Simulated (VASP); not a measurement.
Crystal: ZnGa3.

```
Zn Ga
1.0
     4.07086    0.00000    0.00000
     0.00000    4.07086    0.00000
     0.00000    0.00000    4.07086
Zn Ga
1 3
Direct
  0.00000 0.00000 0.00000
  0.00000 0.50000 0.50000
  0.50000 0.00000 0.50000
  0.50000 0.50000 0.00000
```

Base run:

```yaml
Program: VASP 6.6.1
Functional: LDA
Potentials_or_basis: VASP PAW LDA potentials, release 64 (Zn, Ga_d)
Cutoff: 500 eV
k_mesh: 5 × 5 × 5
Occupations: fermi-dirac, width 0.1 eV
Spin: no spin polarisation
```

Its results: band gap on the k mesh zero (an odd number of electrons rules out a gap without spin polarisation); pressure -2.6 GPa.

The run is repeated on the same cell with these changes: k mesh from 5 × 5 × 5 to 2 × 2 × 2. What comes out?

Band gap on the k mesh zero (an odd number of electrons rules out a gap without spin polarisation); pressure 5.2 GPa.

Caveats: some runs use coarse meshes.

Of two timed runs behind this (LDA single point; inputs of 4 atoms), the shorter took 11 s of wall time and the longer 20 s, on one MPI rank of AMD EPYC (Zen 3) or Intel Xeon 8481C. Launch command: `mpirun -np 1 vasp_std > vasp.out`. The hosts were shared, so the times are rough.
